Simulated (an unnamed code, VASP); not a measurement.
# Two plane-wave programs on WSe2

Contents of POSCAR:

```
WSe2
1.0
    3.3143636123      0.0000000000      0.0000000000
   -1.6571818062      2.8703230856      0.0000000000
    0.0000000000      0.0000000000     16.6586762063
W Se
1 2
Direct
    0.0000000000      0.0000000000      0.0000000000
    0.4378511841      0.8757023683      0.0997031682
    0.3333333333      0.6666666667      0.9002968318
```

File INCAR.step1:

```
  PREC = Accurate
  ENCUT = 520
  ISMEAR = 0
  SIGMA = 0.05
  LREAL = F
  LASPH = T
  NELM = 100
  NBANDS = 20
  GGA = PE
  ALGO = Normal
  EDIFF = 1E-4
  LWAVE = T
  LCHARG = F
```

INCAR.step2

```
  PREC = Accurate
  ENCUT = 520
  EDIFF = 1E-6
  ISMEAR = 0
  SIGMA = 0.05
  LREAL = F
  LASPH = T
  NELM = 100
  ALGO = Normal
  ISIF = 2
  LWAVE = F
  LCHARG = T
  METAGGA = R2SCAN
  LMIXTAU = T
  LELF = T
  LVHAR = T
  NBANDS = 20
  ISTART = 1
```

File KPOINTS:

```
regular mesh
0
Gamma
  12 12 2
```

Input for the unnamed code:

```yaml
crystal:
  lattice:
    - [3.3143636123, 0.0, 0.0]
    - [-1.6571818062, 2.8703230856, 0.0]
    - [0.0, 0.0, 16.6586762063]
  atoms:
    - { symbol: W, position: [0.0, 0.0, 0.0] }
    - { symbol: Se, position: [0.4378511841, 0.8757023683, 0.0997031682] }
    - { symbol: Se, position: [0.3333333333, 0.6666666667, 0.9002968318] }
basis:
  ecutwfc: 500
kpoints:
  mp_grid: { grid: [12, 12, 2] }
hamiltonian:
  xc: r2scan
scf:
  occupations: { method: gaussian, width: 0.05 }
output:
  forces: true
  stress: true
  eigenvalues: true
```

Alike in both runs: task single point; functional r2SCAN; k mesh 12 × 12 × 2; occupations gaussian, width 0.05 eV; no spin polarisation.

|  | VASP | unnamed code |
| --- | --- | --- |
| version | VASP 6.6.1 | unnamed code |
| potentials or method | VASP PAW PBE potentials, release 64 (W_sv, Se) | scalar-relativistic, plane waves, PAW |
| plane-wave cutoff (eV) | 520 | 500 |
| valence electrons in the cell | 26 | 46 |

```tsv
	VASP	unnamed code	unnamed code less VASP
gap on the k mesh at the Fermi level (eV)	0.78	0.79	+0.005
least direct gap on the mesh (eV)	0.86	0.87	+0.002
rms of the force components (eV/Å)	1.903	1.896	-0.0067
```

VASP's potentials were made for PBE, not for r2SCAN. Atom by atom the forces differ by 0.023 eV/Å (rms over components). With one functional, cell and mesh, what is left measures potentials, basis and numerics. VASP's potentials hold 26 valence electrons a cell and the unnamed code's 46, so a difference there can come from the potentials and not from the codes.

Spin-orbit coupling is off throughout.

Run times:

- unnamed code: 34 s of wall time on 2 threads of an Arm Neoverse V2, started by `dft run input.yaml --threads 2 --pin off --max-ram 5120MiB --backend cpu --events-out ev --progress --plain --runs-dir out`.

Each run was timed once on a shared host, so it is rough. A time includes anything else that the run computed. The unnamed code was a development build.
